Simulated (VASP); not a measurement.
# SnSe in VASP: notebook

SnSe is run at these levels: PBE+D3(BJ); tasks: single point.

All numbers are computed with VASP 6.6.1; they aren't measurements. Logs are shortened: lines on timing, memory, paths and dates and some standing lists are left out, and cuts for length are marked.

## 1. The cell of the first run

The cell holds a disordered packing, 16 atoms: a = 7.881 Å, b = 7.940 Å, c = 7.937 Å, α = 90.51°, β = 86.67°, γ = 88.26°.

## 2. Single point, PBE+D3(BJ)

INCAR

```
PREC = Accurate
ENCUT = 400
EDIFF = 1E-6
ISMEAR = -1
SIGMA = 0.1896
LREAL = False
LASPH = True
NELM = 120
ALGO = Normal
ISIF = 2
LWAVE = False
LCHARG = False
GGA = PE
IVDW = 12
NBANDS = 94
GGA_COMPAT = False
```

KPOINTS

```
regular mesh
0
Gamma
  3 3 3
```

POSCAR

```
SnSe
1.0
    7.8766670000      0.1206760000      0.2300350000
    0.1206760000      7.9386640000     -0.0372480000
    0.2300350000     -0.0372480000      7.9331490000
Sn Se
8 8
Direct
    0.2961323249      0.4672957730      0.2930791746
    0.9275236238      0.7845299552      0.3786380345
    0.7853678414      0.8174444494      0.8852107487
    0.5887497115      0.1392586883      0.9141537627
    0.7516682246      0.1263151660      0.3835710629
    0.2972170995      0.0673247668      0.1998145233
    0.3029524197      0.0277789333      0.6649691105
    0.4508169798      0.5490275681      0.8038201360
    0.2095489838      0.8167098711      0.9048744587
    0.4929974655      0.7262967032      0.1813238679
    0.9932289900      0.1366946093      0.7243189859
    0.7726626407      0.5697227028      0.6412341408
    0.0032697059      0.6247519083      0.0838741653
    0.5068254695      0.3253551023      0.5226208937
    0.0726292729      0.2797568217      0.1314728239
    0.4140706448      0.7305292508      0.5143333245
```

Potentials or basis: VASP PAW PBE potentials, release 64 (Sn_d, Se).

Run with:

```
cat potpaw_PBE.64/Sn_d/POTCAR potpaw_PBE.64/Se/POTCAR > POTCAR
mpirun -np 1 vasp_std > vasp.out
```

OUTCAR:

```text
PREC = Accurate
   ENCUT = 400
   EDIFF = 1E-6
   ISMEAR = -1
   LREAL = False
   LASPH = True
   NELM = 120
   ISIF = 2
   GGA = PE
   IVDW = 12
 IVDW          = 12

 ion  position               nearest neighbor table
   1  0.296  0.467  0.293-  15 2.71  10 2.74  14 2.76  16 2.93  13 3.15   6 3.25
   2  0.928  0.785  0.379-  13 2.68  12 2.94   5 3.01
   3  0.785  0.817  0.885-  12 2.76  13 2.82   4 2.95   8 3.52
   4  0.589  0.139  0.914-   3 2.95   6 3.20   7 3.22   8 3.53
   5  0.752  0.126  0.384-  14 2.64   2 3.01
   6  0.297  0.067  0.200-  15 2.49  10 3.07   9 3.18   4 3.20   1 3.25   7 3.71
   7  0.303  0.028  0.665-  11 2.58   9 2.64  16 2.73  14 3.08   4 3.22   6 3.71
   8  0.451  0.549  0.804-  16 2.75  12 2.79  14 2.85   9 2.88   3 3.52   4 3.53
   9  0.210  0.817  0.905-  13 2.63   7 2.64   8 2.88   6 3.18
  10  0.493  0.726  0.181-  16 2.68   1 2.74   6 3.07
  11  0.993  0.137  0.724-   7 2.58
  12  0.773  0.570  0.641-   3 2.76   8 2.79   2 2.94
  13  0.003  0.625  0.084-   9 2.63   2 2.68   3 2.82   1 3.15
  14  0.507  0.325  0.523-   5 2.64   1 2.76   8 2.85   7 3.08
  15  0.073  0.280  0.131-   6 2.49   1 2.71
  16  0.414  0.731  0.514-  10 2.68   7 2.73   8 2.75   1 2.93

  LATTYP: Found a triclinic cell.
 ALAT       =    13.6308112268
 B/A-ratio  =     0.5824795303
 C/A-ratio  =     0.5822522739
 COS(alpha) =     0.0089414400
 COS(beta)  =     0.5538844736
 COS(gamma) =     0.6052415177

  Lattice vectors:

 A1 = (  -7.7673080000,  -8.0965880000,   7.7403620000)
 A2 = (  -0.1206760000,  -7.9386640000,   0.0372480000)
 A3 = (   0.2300350000,  -0.0372480000,   7.9331490000)

Analysis of symmetry for initial positions (statically):
=====================================================================
 Subroutine PRICEL returns:
 Original cell was already a primitive cell.

 Routine SETGRP: Setting up the symmetry group for a
 triclinic supercell.

 Subroutine GETGRP returns: Found  1 space group operations
 (whereof  1 operations were pure point group operations)
 out of a pool of  2 trial point group operations.

The static configuration has the point symmetry C_1 .

Analysis of symmetry for dynamics (positions and initial velocities):
=====================================================================
 Subroutine PRICEL returns:
 Original cell was already a primitive cell.

 Routine SETGRP: Setting up the symmetry group for a
 triclinic supercell.

 Subroutine GETGRP returns: Found  1 space group operations
 (whereof  1 operations were pure point group operations)
 out of a pool of  2 trial point group operations.

The dynamic configuration has the point symmetry C_1 .

 Subroutine INISYM returns: Found  1 space group operations
 (whereof  1 operations are pure point group operations),
 and found     1 'primitive' translations

----------------------------------------------------------------------------------------

                                     Primitive cell

  volume of cell :     495.5129

  direct lattice vectors                    reciprocal lattice vectors
     7.876667000  0.120676000  0.230035000     0.127095013 -0.001949312 -0.003694486
     0.120676000  7.938664000 -0.037248000    -0.001949312  0.125998452  0.000648116
     0.230035000 -0.037248000  7.933149000    -0.003694486  0.000648116  0.126163520

  length of vectors
     7.880949297  7.939668520  7.936570832     0.127163640  0.126015197  0.126219266

  position of ions in fractional coordinates (direct lattice)
     0.296132325  0.467295773  0.293079175
     0.927523624  0.784529955  0.378638034
     0.785367841  0.817444449  0.885210749
     0.588749712  0.139258688  0.914153763
     0.751668225  0.126315166  0.383571063
     0.297217100  0.067324767  0.199814523
[... 8 lines left out ...]
     0.072629273  0.279756822  0.131472824
     0.414070645  0.730529251  0.514333325

  ion indices of the primitive-cell ions
   primitive index   ion index
                 1           1
                 2           2
                 3           3
                 4           4
                 5           5
                 6           6
[... 8 lines left out ...]
                15          15
                16          16

----------------------------------------------------------------------------------------

 KPOINTS: regular mesh

Automatic generation of k-mesh.
 Grid dimensions read from file:
 generate k-points for:    3    3    3

 Generating k-lattice:

  Cartesian coordinates                     Fractional coordinates (reciprocal lattice)
     0.042365004 -0.000649771 -0.001231495     0.333333333 -0.000000000  0.000000000
    -0.000649771  0.041999484  0.000216039     0.000000000  0.333333333  0.000000000
    -0.001231495  0.000216039  0.042054507    -0.000000000  0.000000000  0.333333333

  Length of vectors
     0.042387880  0.042005066  0.042073089

  Shift w.r.t. Gamma in fractional coordinates (k-lattice)
     0.000000000  0.000000000  0.000000000

 Subroutine IBZKPT returns following result:
 ===========================================

 Found     14 irreducible k-points:

 Following reciprocal coordinates:
            Coordinates               Weight
  0.000000  0.000000  0.000000      1.000000
  0.333333  0.000000 -0.000000      2.000000
 -0.000000  0.333333  0.000000      2.000000
  0.333333  0.333333 -0.000000      2.000000
 -0.333333  0.333333  0.000000      2.000000
 -0.000000 -0.000000  0.333333      2.000000
  0.333333 -0.000000  0.333333      2.000000
 -0.333333 -0.000000  0.333333      2.000000
 -0.000000  0.333333  0.333333      2.000000
  0.333333  0.333333  0.333333      2.000000
 -0.333333  0.333333  0.333333      2.000000
 -0.000000 -0.333333  0.333333      2.000000
  0.333333 -0.333333  0.333333      2.000000
 -0.333333 -0.333333  0.333333      2.000000
   k-points           NKPTS =     14   k-points in BZ     NKDIM =     14   number of bands    NBANDS=     94
   number of dos      NEDOS =    301   number of ions     NIONS =     16
   total plane-waves  NPLWV = 157464
   dimension x,y,z NGX =    54 NGY =   54 NGZ =   54
   dimension x,y,z NGXF=   108 NGYF=  108 NGZF=  108
   ions per type =               8   8
   NGX,Y,Z   is equivalent  to a cutoff of  11.39, 11.31, 11.31 a.u.
   NGXF,Y,Z  is equivalent  to a cutoff of  22.78, 22.61, 22.62 a.u.
 SYSTEM =  unknown system
   PREC   = accura    normal or accurate (medium, high low for compatibility)
   ISTART =      0    job   : 0-new  1-cont  2-samecut
   ICHARG =      2    charge: 1-file 2-atom 10-const
   ISPIN  =      1    spin polarized calculation?
   LNONCOLLINEAR =      F non collinear calculations
   LSORBIT =      F    spin-orbit coupling
   LASPH  =      T    aspherical Exc in radial PAW
   ENCUT  =  400.0 eV  29.40 Ry    5.42 a.u.  12.85 12.95 12.94*2*pi/ulx,y,z
   NELM   =    120;   NELMIN=  2; NELMDL= -5     # of ELM steps
   EDIFF  = 0.1E-05   stopping-criterion for ELM
   LREAL  =      F    real-space projection
   EDIFFG = 0.1E-04   stopping-criterion for IOM
   NSW    =      0    number of steps for IOM
   IBRION =     -1    ionic relax: 0-MD 1-quasi-New 2-CG
   NFREE  =      0    steps in history (QN), initial steepest desc. (CG)
   ISIF   =      2    stress and relaxation
   ISYM   =      2    0-nonsym 1-usesym 2-fastsym
   POTIM  = 0.5000    time-step for ionic-motion
   TEBEG  =    0.0;   TEEND  =   0.0 temperature during run
   PSTRESS=    0.0 pullay stress
   NELECT =     160.0000    total number of electrons
   NUPDOWN=      -1.0000    fix difference up-down
   EMIN   =  10.00;   EMAX   =-10.00  energy-range for DOS
   EFERMI =   0.00;   METHOD = LEGACY
   ISMEAR =    -1;   SIGMA  =   0.19  broadening in eV -4-tet -1-fermi 0-gaus
   EFERMI_NEDOS =   21; number of points for ismear=-14 and -15
   IALGO  =     38    algorithm
   IMIX   =      4    mixing-type and parameters
     AMIX     =   0.40;   BMIX     =  1.00
     AMIX_MAG =   1.60;   BMIX_MAG =  1.00
  volume/ion in A,a.u.               =      30.97       208.99
  Fermi-wavevector in a.u.,A,eV,Ry     =   1.123130  2.122407 17.162660  1.261420
  Thomas-Fermi vector in A             =   2.259794
   LORBIT       =      0    0 simple, 1 ext, 2 COOP (PROOUT), +10 PAW based schemes
   GGA     = PE    functional components
   LHFCALC =     F    Hartree Fock is set to
   AEXX    =    0.0000 exact exchange contribution
   IVDW    =    12    specifies the selected vdW correction
   LEPSILON=     F    determine dielectric tensor
   LRPA    =     F    only Hartree local field effects (RPA)
 non-spin polarized calculation
  energy-cutoff  :      400.00
  volume of cell :      495.51
 maximum number of plane-waves:      9032
 NGX is ok and might be reduce to    54

 number of electron     160.0000004 magnetization

 Free energy of the ion-electron system (eV)
  ---------------------------------------------------
  ext. energy  EPLUGINS =         0.00000000
  ---------------------------------------------------
  free energy    TOTEN  =       -57.20850655 eV

  energy without entropy =      -56.07046334  energy(sigma->0) =      -56.63948494

 E-fermi :   4.3499     XC(G=0):  -8.8955

 val. band max:        4.3446496660   @ k =  -0.3333   0.3333   0.0000
 cond. band min:       4.3552513320   @ k =  -0.0000  -0.3333   0.3333
 fundamental gap:      0.0106016660
 Fermi energy:         4.3499453335

 k-point     1 :       0.0000    0.0000    0.0000
  band No.  band energies     occupation
      1     -17.6171      2.00000
      2     -17.5885      2.00000
      3     -17.5805      2.00000
      4     -17.5765      2.00000
      5     -17.5448      2.00000
      6     -17.5102      2.00000
[... 84 lines left out ...]
     91       6.8497      0.00000
     92       7.1030      0.00000

 k-point     2 :       0.3333    0.0000   -0.0000
  band No.  band energies     occupation
      1     -17.6170      2.00000
      2     -17.5885      2.00000
      3     -17.5805      2.00000
      4     -17.5765      2.00000
      5     -17.5448      2.00000
      6     -17.5102      2.00000
[... 1129 lines left out ...]
     91       6.7101      0.00001
     92       6.9361      0.00000

 k-point    14 :      -0.3333   -0.3333    0.3333
  band No.  band energies     occupation
      1     -17.6171      2.00000
      2     -17.5885      2.00000
      3     -17.5804      2.00000
      4     -17.5765      2.00000
      5     -17.5448      2.00000
      6     -17.5099      2.00000
[... 84 lines left out ...]
     91       6.7107      0.00001
     92       6.8972      0.00000
 [bands above 92 left out]

------------------------ aborting loop because EDIFF is reached ----------------------------------------

 Edisp (eV)   -5.09779

 E8    (eV) :    -2.2906

  FORCE on cell =-STRESS in cart. coord.  units (eV):
  Direction    XX          YY          ZZ          XY          YZ          ZX
  --------------------------------------------------------------------------------------
  -------------------------------------------------------------------------------------
  Total       1.85308     8.21533    -1.01648    -4.87392    -2.14882     1.45643
  in kB       5.99169    26.56321    -3.28666   -15.75920    -6.94792     4.70917
  external pressure =        9.76 kB  Pullay stress =        0.00 kB

 VOLUME and BASIS-vectors are now :
 -----------------------------------------------------------------------------
  energy-cutoff  :      400.00
  volume of cell :      495.51
      direct lattice vectors                 reciprocal lattice vectors
     7.876667000  0.120676000  0.230035000     0.127095013 -0.001949312 -0.003694486
     0.120676000  7.938664000 -0.037248000    -0.001949312  0.125998452  0.000648116
     0.230035000 -0.037248000  7.933149000    -0.003694486  0.000648116  0.126163520

 POSITION                                       TOTAL-FORCE (eV/Angst)
 -----------------------------------------------------------------------------------
      2.45635      3.73452      2.37576        -0.086156      0.869038      0.251297
      7.48757      6.32595      3.18793         0.184711     -0.433556      0.578723
      6.48836      6.55122      7.17272         0.421459     -0.244679     -0.203892
      4.86448      1.14253      7.38236        -0.192961      0.432505      0.203979
      6.02412      1.07919      3.21113         0.653592      0.268461     -0.329175
      2.39517      0.56289      1.65102         1.042546     -1.547201      0.101965
[... 8 lines left out ...]
      0.63608      2.22476      1.04928        -1.770051     -0.291893     -0.335584
      3.46797      5.83024      4.14832        -0.496186      0.731112      0.130114
 -----------------------------------------------------------------------------------
    total drift:                               -0.000596      0.000916     -0.004859

  FREE ENERGIE OF THE ION-ELECTRON SYSTEM (eV)
  ---------------------------------------------------
  free  energy   TOTEN  =       -62.3062970264 eV

  energy  without entropy=      -61.1682538080  energy(sigma->0) =      -61.73727542
```

Run time: 14 min. Hardware: 1 thread of Oxide Virtual Turin-like, shared host; peak memory 0.53 GiB.

What came out:

```yaml
Free_energy: -62.3063 eV
Pressure: 1.0 GPa
Largest_force: 1.868 eV/Å
Band_gap_on_the_k_mesh: 0.01 eV (least direct gap 0.05 eV)
Dispersion_energy_per_atom: -0.319 eV
```

Forces in eV/Å, atoms in the order of the input:
```
Sn  -0.086  0.869  0.251
Sn   0.185 -0.434  0.579
Sn   0.421 -0.245 -0.204
Sn  -0.193  0.433  0.204
Sn   0.654  0.268 -0.329
Sn   1.043 -1.547  0.102
Sn   0.501  0.379 -0.507
Sn  -0.054 -0.050  0.727
Se   0.090  0.060  0.575
Se   0.927 -0.106 -0.591
Se  -1.284  0.085 -0.734
Se   1.026  0.638  0.361
Se  -0.730  0.100 -0.039
Se  -0.233 -0.889 -0.189
Se  -1.770 -0.292 -0.336
Se  -0.496  0.731  0.130
```

Stress tensor (GPa, compression positive):
```
 0.60 -1.58  0.47
-1.58  2.66 -0.69
 0.47 -0.69 -0.33
```

Levels at points of the mesh, in eV from the valence-band top:
| k point | band 78 | band 79 | band 80 | band 81 | band 82 | band 83 |
| --- | --- | --- | --- | --- | --- | --- |
| (0.00, 0.00, 0.00) | -0.41 | -0.22 | -0.16 | 0.19 | 0.36 | 0.41 |

Caveat: the smearing spreads over this small gap; the atoms stand as in a frame of molecular dynamics; semilocal functionals underestimate gaps, and a narrow one can read as zero; spin-orbit coupling is left out, which moves the levels of the heavy elements.

## 3. Single point, PBE+D3(BJ)

INCAR

```
ALGO = Normal
EDIFF = 1E-6
ENCUT = 400
GGA = PE
GGA_COMPAT = F
ISIF = 2
ISMEAR = -1
IVDW = 12
LASPH = T
LCHARG = T
LELF = T
LREAL = F
LVHAR = T
LWAVE = F
NBANDS = 94
NELM = 120
PREC = Accurate
SIGMA = 0.1362
```

KPOINTS

```
k-points
0
Gamma
  3 3 3
```

POSCAR

```
SnSe
1.0
    7.8766670000      0.1206760000      0.2300350000
    0.1206760000      7.9386640000     -0.0372480000
    0.2300350000     -0.0372480000      7.9331490000
Sn Se
8 8
Direct
    0.2143811575      0.4782792452      0.3461066177
    0.9787853943      0.7810047756      0.3515173501
    0.7835055251      0.8353649535      0.9062349539
    0.6171209000      0.2050654045      0.8787791479
    0.8133464674      0.1322051286      0.3656806367
    0.3044620814      0.0319108676      0.1916787665
    0.2747880659      0.0384018925      0.6069924832
    0.4922360467      0.5613368220      0.8309003062
    0.1972283759      0.7656940416      0.9106440984
    0.6139908282      0.6134756883      0.1390444611
    0.9173546004      0.1129448269      0.6968091686
    0.8816818509      0.5592729987      0.6526135296
    0.0063273437      0.5763970957      0.0544989041
    0.4997775603      0.2588466331      0.5276033258
    0.9280939474      0.2168288664      0.0945033344
    0.4750589983      0.7636196371      0.5554213081
```

Potentials or basis: VASP PAW PBE potentials, release 64 (Sn_d, Se).

Run with:

```
cat potpaw_PBE.64/Sn_d/POTCAR potpaw_PBE.64/Se/POTCAR > POTCAR
mpirun -np 1 vasp_std > vasp.out
```

Run time: 16 min. Hardware: 1 thread of Oxide Virtual Turin-like, shared host; peak memory 0.54 GiB.

It converged, with:

```
Free energy                : -63.0478 eV
Pressure                   : -0.8 GPa
Largest force              : 2.803 eV/Å
Band gap on the k mesh     : zero (filled and empty bands touch)
Dispersion energy per atom : -0.320 eV
```

Forces on the atoms (eV/Å):
```
Sn   0.541  0.060  0.110
Sn  -0.343 -0.220  0.838
Sn   0.404 -0.471 -0.517
Sn  -0.157 -0.043 -0.015
Sn  -1.170 -1.007  2.340
Sn  -0.168 -0.166 -0.281
Sn  -0.458 -0.647  0.144
Sn  -0.180  0.002 -0.112
Se   0.359  0.653  0.240
Se  -0.836  0.093  0.348
Se   0.085  0.263 -0.393
Se  -0.116  0.820 -0.426
Se   0.201 -0.078  0.087
Se   0.614  0.524 -0.467
Se   0.928  0.317 -1.733
Se   0.296 -0.098 -0.163
```

Stress tensor (GPa, compression positive):
```
-0.51  0.61 -0.32
 0.61 -0.49 -1.12
-0.32 -1.12 -1.44
```

Levels at points of the mesh, in eV from the Fermi level:
```csv
k point,band 76,band 77,band 78,band 79,band 80,band 81,band 82,band 83,band 84,band 85
"(0.00, 0.00, 0.00)",-1.08,-0.89,-0.66,-0.47,-0.30,0.20,0.52,0.70,1.05,1.20
```

Caveat: the atoms stand as in a frame of molecular dynamics; spin-orbit coupling is left out, which moves the levels of the heavy elements.

The gap in the log of VASP goes by the Fermi energy; the results here count the filled bands.